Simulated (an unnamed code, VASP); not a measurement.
One calculation of CsBOs, two programs

```xyz
6
Lattice="3.6634 0.0000 0.0000 0.0000 3.6634 0.0000 0.0000 0.0000 9.4207" Properties=species:S:1:pos:R:3 pbc="T T T"
Cs    0.0000    0.0000    4.7103
Cs    1.8317    1.8317    4.7103
B     1.8317    0.0000    6.8187
B     0.0000    1.8317    2.6020
Os    1.8317    0.0000    1.3180
Os    0.0000    1.8317    8.1027
```

Alike in both runs: task relaxation of cell and atoms; functional PBE; k mesh 6 × 6 × 2; occupations gaussian, width 0.1 eV; no spin polarisation.

|  | VASP | unnamed code |
| --- | --- | --- |
| version | VASP 6.6.1 | unnamed code |
| potentials or method | VASP PAW PBE potentials, release 64 (Cs_sv, B, Os), cutoff 600 eV | scalar-relativistic, plane waves, PAW |
| valence electrons in the cell | 40 | 56 |

```csv
,VASP,unnamed code,unnamed code less VASP
"gap on the k mesh at the Fermi level, each at its own relaxed structure (eV)",none,none,-
relaxed volume (Å³/atom),27.58,25.70,-1.879
relaxed length of the cell vector where the two differ most in proportion (Å),4.111,8.085,+3.9738
```

A gap of «none» marks a metal or a gap that the smearing closes. One of these differences is far larger than is usual between the two programs; its cause wasn't traced. VASP's potentials hold 40 valence electrons a cell and the unnamed code's 56, so a difference there can come from the potentials and not from the codes.

Neither program's run includes spin-orbit coupling. Noted on VASP's run: the volume moved by over 15 %.

Cost of the runs:

|  | VASP | unnamed code |
| --- | --- | --- |
| wall time | not given | 119 s |
| run on | 1 core | 1 thread |
| processor | Intel Xeon 6975P-C (Granite Rapids) | Arm Neoverse V1 |
| launch command | `mpirun -np 1 vasp_std > vasp.out` | `dft run input.yaml --threads 1 --pin off --max-ram 2560MiB --backend cpu --events-out ev --progress --plain --runs-dir out` |

Each run was timed once on a host shared with other jobs, which can slow it. The unnamed code's time covers its whole relaxation, of 18 steps. The unnamed code was a development build. These times show the scale of the cost.
